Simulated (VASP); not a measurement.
# MgSi (P4/mmm) in VASP: a series of runs

The runs below take MgSi through single point, relaxation of cell and atoms, with PBE.

Program: VASP 6.6.1. These are calculated values, not measurements. Logs are shortened: lines on timing, memory, paths and dates and some standing lists are left out, and cuts for length are marked.

### 1 The cell of the first run

It takes space group P4/mmm (No. 123, tetragonal). Conventional cell: a = 2.507 Å, b = 2.507 Å, c = 3.644 Å, α = 90.00°, β = 90.00°, γ = 90.00°. Within 3.3 Å of Mg (site symmetry 4/mmm) lie 4 Mg at 2.51 Å and 8 Si at 2.54 Å. Si (site symmetry 4/mmm) has 4 Si at 2.51 Å and 8 Mg at 2.54 Å within 3.3 Å.

### 2 Single point, PBE

INCAR reads:

```
SYSTEM = MgSi
ALGO = Normal ; EDIFF = 1E-6
ENCUT = 600 ; GGA = PE
GGA_COMPAT = .False. ; ISIF = 2
ISMEAR = 0 ; LASPH = .True.
LCHARG = .True. ; LELF = .True.
LREAL = .False. ; LVHAR = .True.
LWAVE = .False. ; NBANDS = 10
NELM = 120 ; PREC = Accurate
SIGMA = 0.1
```

KPOINTS reads:

```
k-points
0
Gamma
  8 8 6
  0 0 0
```

POSCAR reads:

```
MgSi
1.0
    2.5071173746      0.0000000000      0.0000000000
    0.0000000000      2.5071173746      0.0000000000
    0.0000000000      0.0000000000      3.6444000683
Mg Si
1 1
Direct
    0.0000000000      0.0000000000      0.0000000000
    0.5000000000      0.5000000000      0.5000000000
```

Potentials or basis: VASP PAW PBE potentials, release 64 (Mg, Si).

Started as:

```console
> cat potpaw_PBE.64/Mg/POTCAR potpaw_PBE.64/Si/POTCAR > POTCAR
> mpirun -np 1 vasp_std > vasp.out
```

OUTCAR:

```text
SYSTEM = MgSi
   EDIFF = 1E-6
   ENCUT = 600
   GGA = PE
   ISIF = 2
   ISMEAR = 0
   LASPH = .True.
   LREAL = .False.
   NELM = 120
   PREC = Accurate

 ion  position               nearest neighbor table
   1  0.000  0.000  0.000-   2 2.54   2 2.54   2 2.54   2 2.54   2 2.54   2 2.54   2 2.54   2 2.54

   2  0.500  0.500  0.500-   1 2.54   1 2.54   1 2.54   1 2.54   1 2.54   1 2.54   1 2.54   1 2.54

  LATTYP: Found a simple tetragonal cell.
 ALAT       =     2.5071173746
 C/A-ratio  =     1.4536216394

  Lattice vectors:

 A1 = (   2.5071173746,   0.0000000000,   0.0000000000)
 A2 = (   0.0000000000,   2.5071173746,   0.0000000000)
 A3 = (   0.0000000000,   0.0000000000,   3.6444000683)

Analysis of symmetry for initial positions (statically):
=====================================================================
 Subroutine PRICEL returns:
 Original cell was already a primitive cell.

 Routine SETGRP: Setting up the symmetry group for a
 simple tetragonal supercell.

 Subroutine GETGRP returns: Found 16 space group operations
 (whereof 16 operations were pure point group operations)
 out of a pool of 16 trial point group operations.

The static configuration has the point symmetry D_4h.

Analysis of symmetry for dynamics (positions and initial velocities):
=====================================================================
 Subroutine PRICEL returns:
 Original cell was already a primitive cell.

 Routine SETGRP: Setting up the symmetry group for a
 simple tetragonal supercell.

 Subroutine GETGRP returns: Found 16 space group operations
 (whereof 16 operations were pure point group operations)
 out of a pool of 16 trial point group operations.

The dynamic configuration has the point symmetry D_4h.

 Subroutine INISYM returns: Found 16 space group operations
 (whereof 16 operations are pure point group operations),
 and found     1 'primitive' translations

----------------------------------------------------------------------------------------

                                     Primitive cell

  volume of cell :      22.9074

  direct lattice vectors                    reciprocal lattice vectors
     2.507117375  0.000000000  0.000000000     0.398864453  0.000000000  0.000000000
     0.000000000  2.507117375  0.000000000     0.000000000  0.398864453  0.000000000
     0.000000000  0.000000000  3.644400068     0.000000000  0.000000000  0.274393585

  length of vectors
     2.507117375  2.507117375  3.644400068     0.398864453  0.398864453  0.274393585

  position of ions in fractional coordinates (direct lattice)
     0.000000000  0.000000000  0.000000000
     0.500000000  0.500000000  0.500000000

  ion indices of the primitive-cell ions
   primitive index   ion index
                 1           1
                 2           2

----------------------------------------------------------------------------------------

 KPOINTS: k-points

Automatic generation of k-mesh.
 Grid dimensions read from file:
 generate k-points for:    8    8    6

 Generating k-lattice:

  Cartesian coordinates                     Fractional coordinates (reciprocal lattice)
     0.049858057  0.000000000  0.000000000     0.125000000  0.000000000  0.000000000
     0.000000000  0.049858057  0.000000000     0.000000000  0.125000000  0.000000000
     0.000000000  0.000000000  0.045732264     0.000000000  0.000000000  0.166666667

  Length of vectors
     0.049858057  0.049858057  0.045732264

  Shift w.r.t. Gamma in fractional coordinates (k-lattice)
     0.000000000  0.000000000  0.000000000

 Subroutine IBZKPT returns following result:
 ===========================================

 Found     60 irreducible k-points:

 Following reciprocal coordinates:
            Coordinates               Weight
  0.000000  0.000000  0.000000      1.000000
  0.125000  0.000000  0.000000      4.000000
  0.250000  0.000000  0.000000      4.000000
  0.375000  0.000000  0.000000      4.000000
  0.500000  0.000000  0.000000      2.000000
  0.125000  0.125000  0.000000      4.000000
[... 16 lines left out ...]
  0.375000  0.125000  0.166667     16.000000
  0.500000  0.125000  0.166667      8.000000
 [... further k-points ...]
   k-points           NKPTS =     60   k-points in BZ     NKDIM =     60   number of bands    NBANDS=     10
   number of dos      NEDOS =    301   number of ions     NIONS =      2
   total plane-waves  NPLWV =  12000
   dimension x,y,z NGX =    20 NGY =   20 NGZ =   30
   dimension x,y,z NGXF=    40 NGYF=   40 NGZF=   60
   ions per type =               1   1
   NGX,Y,Z   is equivalent  to a cutoff of  13.26, 13.26, 13.69 a.u.
   NGXF,Y,Z  is equivalent  to a cutoff of  26.52, 26.52, 27.37 a.u.
 SYSTEM =  MgSi
   PREC   = accura    normal or accurate (medium, high low for compatibility)
   ISTART =      0    job   : 0-new  1-cont  2-samecut
   ICHARG =      2    charge: 1-file 2-atom 10-const
   ISPIN  =      1    spin polarized calculation?
   LNONCOLLINEAR =      F non collinear calculations
   LSORBIT =      F    spin-orbit coupling
   LASPH  =      T    aspherical Exc in radial PAW
   ENCUT  =  600.0 eV  44.10 Ry    6.64 a.u.   5.01  5.01  7.28*2*pi/ulx,y,z
   NELM   =    120;   NELMIN=  2; NELMDL= -5     # of ELM steps
   EDIFF  = 0.1E-05   stopping-criterion for ELM
   LREAL  =      F    real-space projection
   EDIFFG = 0.1E-04   stopping-criterion for IOM
   NSW    =      0    number of steps for IOM
   IBRION =     -1    ionic relax: 0-MD 1-quasi-New 2-CG
   NFREE  =      0    steps in history (QN), initial steepest desc. (CG)
   ISIF   =      2    stress and relaxation
   ISYM   =      2    0-nonsym 1-usesym 2-fastsym
   POTIM  = 0.5000    time-step for ionic-motion
   TEBEG  =    0.0;   TEEND  =   0.0 temperature during run
   PSTRESS=    0.0 pullay stress
   NELECT =       6.0000    total number of electrons
   NUPDOWN=      -1.0000    fix difference up-down
   EMIN   =  10.00;   EMAX   =-10.00  energy-range for DOS
   EFERMI =   0.00;   METHOD = LEGACY
   ISMEAR =     0;   SIGMA  =   0.10  broadening in eV -4-tet -1-fermi 0-gaus
   EFERMI_NEDOS =   21; number of points for ismear=-14 and -15
   IALGO  =     38    algorithm
   IMIX   =      4    mixing-type and parameters
     AMIX     =   0.40;   BMIX     =  1.00
     AMIX_MAG =   1.60;   BMIX_MAG =  1.00
  volume/ion in A,a.u.               =      11.45        77.29
  Fermi-wavevector in a.u.,A,eV,Ry     =   1.047450  1.979394 14.927663  1.097152
  Thomas-Fermi vector in A             =   2.182331
   LORBIT       =      0    0 simple, 1 ext, 2 COOP (PROOUT), +10 PAW based schemes
   GGA     = PE    functional components
   LHFCALC =     F    Hartree Fock is set to
   AEXX    =    0.0000 exact exchange contribution
   IVDW    =     0    specifies the selected vdW correction
   LEPSILON=     F    determine dielectric tensor
   LRPA    =     F    only Hartree local field effects (RPA)
 non-spin polarized calculation
 Gauss-broadening in eV      SIGMA  =   0.10
  energy-cutoff  :      600.00
  volume of cell :       22.91
 maximum number of plane-waves:       784
   NGX = 11   NGY = 11   NGZ = 15

 number of electron       6.0000000 magnetization

 Free energy of the ion-electron system (eV)
  ---------------------------------------------------
  ext. energy  EPLUGINS =         0.00000000
  ---------------------------------------------------
  free energy    TOTEN  =        -5.20850509 eV

  energy without entropy =       -5.20613874  energy(sigma->0) =       -5.20732191

 E-fermi :  10.5558     XC(G=0): -11.5438

 val. band max:       10.5401822716   @ k =   0.3750   0.3750   0.1667
 cond. band min:      10.5967463197   @ k =   0.5000   0.2500   0.3333
 fundamental gap:      0.0565640481
 Fermi energy:        10.5557954342

 k-point     1 :       0.0000    0.0000    0.0000
  band No.  band energies     occupation
      1      -3.8261      2.00000
      2       6.3324      2.00000
      3       8.8721      2.00000
      4      16.1132      0.00000
      5      17.5164      0.00000
      6      17.5164      0.00000
      7      23.9318      0.00000
      8      25.5123      0.00000
      9      25.5123      0.00000
     10      25.8388      0.00000

 k-point     2 :       0.1250    0.0000    0.0000
  band No.  band energies     occupation
      1      -3.4635      2.00000
      2       6.6288      2.00000
      3       9.1390      2.00000
      4      12.9184      0.00000
      5      17.7926      0.00000
      6      19.5333      0.00000
      7      22.3624      0.00000
      8      24.2404      0.00000
      9      25.8548      0.00000
     10      26.0988      0.00000

 k-point     3 :       0.2500    0.0000    0.0000
  band No.  band energies     occupation
      1      -2.3857      2.00000
      2       7.5067      2.00000
      3       8.2894      2.00000
      4      10.8600      0.00002
      5      18.3175      0.00000
      6      18.6116      0.00000
      7      21.0323      0.00000
      8      21.3943      0.00000
      9      26.8639      0.00000
     10      28.3972      0.00000

 k-point     4 :       0.3750    0.0000    0.0000
  band No.  band energies     occupation
      1      -0.6317      2.00000
      2       4.9668      2.00000
      3       8.8815      2.00000
      4      12.2804      0.00000
      5      14.9677      0.00000
      6      18.0799      0.00000
      7      19.9020      0.00000
      8      23.0704      0.00000
      9      25.3887      0.00000
     10      28.4297      0.00000
[... 222 lines left out ...]
 k-point    22 :       0.2500    0.1250    0.1667
  band No.  band energies     occupation
      1      -1.7856      2.00000
      2       5.9103      2.00000
      3       9.0541      2.00000
      4      12.8347      0.00000
      5      15.8614      0.00000
      6      16.8659      0.00000
      7      22.0256      0.00000
      8      23.6825      0.00000
      9      25.2648      0.00000
     10      25.5190      0.00000

 k-point    23 :       0.3750    0.1250    0.1667
  band No.  band energies     occupation
      1      -0.0474      2.00000
      2       5.4663      2.00000
      3       7.5348      2.00000
      4      13.5390      0.00000
      5      14.3737      0.00000
      6      17.2521      0.00000
      7      20.3073      0.00000
      8      22.0398      0.00000
      9      23.9934      0.00000
     10      27.0528      0.00000

 k-point    24 :       0.5000    0.1250    0.1667
  band No.  band energies     occupation
      1       1.8579      2.00000
      2       3.0055      2.00000
      3       8.7144      2.00000
      4      11.6972      0.00000
      5      15.6780      0.00000
      6      18.4169      0.00000
      7      18.6140      0.00000
      8      20.3961      0.00000
      9      24.6110      0.00000
     10      28.1983      0.00000

 [... further k-points ...]

------------------------ aborting loop because EDIFF is reached ----------------------------------------

  FORCE on cell =-STRESS in cart. coord.  units (eV):
  Direction    XX          YY          ZZ          XY          YZ          ZX
  --------------------------------------------------------------------------------------
  -------------------------------------------------------------------------------------
  Total        8.6242269      8.6242269      8.6281959      0.0000000     -0.0000000      0.0000000
  in kB      603.1917253    603.1917253    603.4693281      0.0000000     -0.0000000      0.0000000
  external PRESSURE =     603.2842596 kB  Pullay stress =       0.0000000 kB

 VOLUME and BASIS-vectors are now :
 -----------------------------------------------------------------------------
  energy-cutoff  :      600.00
  volume of cell :       22.91
      direct lattice vectors                 reciprocal lattice vectors
     2.507117375  0.000000000  0.000000000     0.398864453  0.000000000  0.000000000
     0.000000000  2.507117375  0.000000000     0.000000000  0.398864453  0.000000000
     0.000000000  0.000000000  3.644400068     0.000000000  0.000000000  0.274393585

 POSITION                                       TOTAL-FORCE (eV/Angst)
 -----------------------------------------------------------------------------------
      0.00000      0.00000      0.00000         0.000000      0.000000      0.000000
      1.25356      1.25356      1.82220         0.000000      0.000000      0.000000
 -----------------------------------------------------------------------------------
    total drift:                                0.000000     -0.000000     -0.000000

  FREE ENERGIE OF THE ION-ELECTRON SYSTEM (eV)
  ---------------------------------------------------
  free  energy   TOTEN  =        -5.2085050856 eV

  energy  without entropy=       -5.2061387376  energy(sigma->0) =       -5.20732191
```

Wall time 8.3 s (1 thread of Intel Xeon 8481C, shared host); peak memory 0.14 GiB.

Results:

* Free energy: -5.2085 eV
* Pressure: 60.3 GPa
* Band gap on the k mesh: zero (bands 3 and 4 overlap by 9.15 eV)

Caveat: the cell stands under pressure.

(Continued in part 2 of 2.)

The gap in the log of VASP goes by the Fermi energy; the results here count the filled bands.